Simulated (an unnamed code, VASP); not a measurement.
**Two plane-wave programs on AlGaN2**

```xyz
8
Lattice="3.1198 0.0000 0.0000 -1.5599 2.7018 0.0000 0.0000 0.0000 10.0973" Properties=species:S:1:pos:R:3 pbc="T T T"
Al    0.0000    1.8012    5.1253
Al    1.5599    0.9006    7.5890
Ga    0.0000    1.8012    0.0252
Ga    1.5599    0.9006    2.6074
N     0.0000    1.8012    1.9636
N     1.5599    0.9006    4.5512
N     0.0000    1.8012    7.0079
N     1.5599    0.9006    9.4723
```

Alike in both runs: functional LDA; k mesh 8 × 8 × 3; no spin polarisation.

The unnamed code relaxed the structure, and its values are those at the end. VASP's run is a single point on that final structure, the one shown.

```csv
,VASP,unnamed code
version,VASP 6.6.1,unnamed code
potentials or method,"VASP PAW LDA potentials, release 64 (Al, Ga_d, N)","scalar-relativistic, plane waves, PAW"
plane-wave cutoff (eV),520,420
occupations,"gaussian, width 0.01 eV",fixed
valence electrons in the cell,52,52
```

|  | VASP | unnamed code | unnamed code less VASP |
| --- | --- | --- | --- |
| gap on the k mesh at the Fermi level (eV) | 2.98 | 2.97 | -0.011 |
| least direct gap on the mesh (eV) | 2.98 | 2.97 | -0.011 |
| pressure (GPa) | 0.9 | 0.0 | -0.88 |
| rms of the force components (eV/Å) | 0.008 | 0.001 | -0.0070 |

LDA's correlation is that of Perdew and Zunger in VASP and of Perdew and Wang (1992) in the unnamed code.

How long it took:

|  | unnamed code | VASP |
| --- | --- | --- |
| wall time | 33 s | not given |
| run on | 4 threads | 1 core |
| processor | Intel Xeon Platinum 8259CL (Skylake/Cascade Lake) | Intel Xeon Platinum 8259CL (Skylake/Cascade Lake) |
| launch command | `dft run input.yaml --threads 4 --pin off --max-ram 12288MiB --backend cpu --events-out ev --progress --plain --runs-dir out` | `mpirun -np 1 vasp_std > vasp.out` |

Each run was timed once on a host shared with other jobs, which can slow it. The unnamed code's time covers its whole relaxation, of 10 steps. The unnamed code was a development build.
